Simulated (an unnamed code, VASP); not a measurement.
# One calculation of CsCl, two programs

```
CELL_PARAMETERS angstrom
0.00000 3.53629 3.53629
3.53629 0.00000 3.53629
3.53629 3.53629 0.00000
ATOMIC_POSITIONS crystal
Cs 0.00000 0.00000 0.00000
Cl 0.50000 0.50000 0.50000
```

Alike in both runs: functional PBE; k mesh 6 × 6 × 6; occupations gaussian, width 0.02 eV; no spin polarisation.

The unnamed code relaxed the structure, and its values are those at the end. VASP's run is a single point on that final structure, the one shown.

|  | VASP | unnamed code |
| --- | --- | --- |
| version | VASP 6.6.1 | unnamed code |
| potentials or method | VASP PAW PBE potentials, release 64 (Cs_sv, Cl), cutoff 500 eV | scalar-relativistic, plane waves, PAW |
| valence electrons in the cell | 16 | 16 |

The unnamed code gave:

* gap on the k mesh at the Fermi level (eV): 4.85
* least direct gap on the mesh (eV): 4.86
* pressure (GPa): 0.0

Q: Which values does VASP return?

A: gap on the k mesh at the Fermi level (eV): 4.84; least direct gap on the mesh (eV): 4.84; pressure (GPa): 0.0.

The functional is the same, so the differences come from potentials, cutoffs and numerics.

Neither program's run includes spin-orbit coupling.
